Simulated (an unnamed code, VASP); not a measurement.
**Two plane-wave programs on SiNi**

```
CELL_PARAMETERS angstrom
4.46468 0.00000 0.00000
0.00000 4.46468 0.00000
0.00000 0.00000 4.46468
ATOMIC_POSITIONS crystal
Si 0.84670 0.84670 0.84670
Si 0.65330 0.15330 0.34670
Si 0.34670 0.65330 0.15330
Si 0.15330 0.34670 0.65330
Ni 0.14873 0.14873 0.14873
Ni 0.35127 0.85127 0.64873
Ni 0.64873 0.35127 0.85127
Ni 0.85127 0.64873 0.35127
```

Alike in both runs: functional r2SCAN; k mesh 4 × 4 × 4; occupations gaussian, width 0.1 eV; no spin polarisation.

The unnamed code relaxed the structure, and its values are those at the end. VASP's run is a single point on that final structure, the one shown.

|  | VASP | unnamed code |
| --- | --- | --- |
| version | VASP 6.6.1 | unnamed code |
| potentials or method | VASP PAW PBE potentials, release 64 (Si, Ni) | scalar-relativistic, plane waves, PAW |
| plane-wave cutoff (eV) | 520 | 500 |
| valence electrons in the cell | 56 | 88 |

```csv
,VASP,unnamed code,unnamed code less VASP
gap on the k mesh at the Fermi level (eV),none,none,-
pressure (GPa),0.0,-0.1,-0.13
rms of the force components (eV/Å),0.007,0.006,0.0000
```

VASP's potentials were made for PBE, not for r2SCAN. A gap of «none» marks a metal or a gap that the smearing closes. The functional is the same, so the differences come from potentials, cutoffs and numerics. VASP's potentials hold 56 valence electrons a cell and the unnamed code's 88, so a difference there can come from the potentials and not from the codes.

How long it took:

- unnamed code: 78 s of wall time on 1 thread of an Arm Neoverse V2, started by `dft run input.yaml --threads 1 --pin off --max-ram 3072MiB --backend cpu --events-out ev --progress --plain --runs-dir out`.

Each time is that of a single run on a host shared with other jobs, which can slow it. The unnamed code's time covers its whole relaxation, of 5 steps. The unnamed code was a development build. These times show the scale of the cost.
